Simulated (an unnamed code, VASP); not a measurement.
**CdBr3 in VASP and in the unnamed code**

```
Cd Br
1.0
     5.78943    0.00000    0.00000
    -2.89472    5.01380    0.00000
     0.00000    0.00000    5.40314
Cd Br
1 3
Direct
  0.00000 0.00000 0.00000
  0.16347 0.83653 0.50000
  0.16347 0.32694 0.50000
  0.67306 0.83653 0.50000
```

Alike in both runs: task relaxation of cell and atoms; functional PBE; k mesh 3 × 3 × 4; occupations gaussian, width 0.1 eV; no spin polarisation.

|  | VASP | unnamed code |
| --- | --- | --- |
| version | VASP 6.6.1 | unnamed code |
| potentials or method | VASP PAW PBE potentials, release 64 (Cd, Br) | scalar-relativistic, plane waves, PAW |
| plane-wave cutoff (eV) | 600 | 420 |
| valence electrons in the cell | 33 | 41 |

```csv
,VASP,unnamed code,unnamed code less VASP
"gap on the k mesh at the Fermi level, each at its own relaxed structure (eV)",none,none,-
relaxed volume (Å³/atom),40.09,39.73,-0.359
relaxed length of the cell vector where the two differ most in proportion (Å),3.879,3.866,-0.0131
```

A gap of «none» marks a metal or a gap that the smearing closes. VASP's potentials hold 33 valence electrons a cell and the unnamed code's 41, so a difference there can come from the potentials and not from the codes.

The k mesh is coarse, so the values compare programs but aren't converged.

How long it took:

|  | VASP | unnamed code |
| --- | --- | --- |
| wall time | not given | 26 s |
| run on | 1 core | 1 thread |
| processor | AMD EPYC 9R45 (Zen 5) | Intel Xeon 6975P-C (Granite Rapids) |
| launch command | `mpirun -np 1 vasp_std > vasp.out` | `dft run input.yaml --threads 1 --pin off --max-ram 2560MiB --backend cpu --events-out ev --progress --plain --runs-dir out` |

Each time is that of a single run on a shared host, so it is rough. The unnamed code's time covers its whole relaxation, of 11 steps. The unnamed code was a development build.
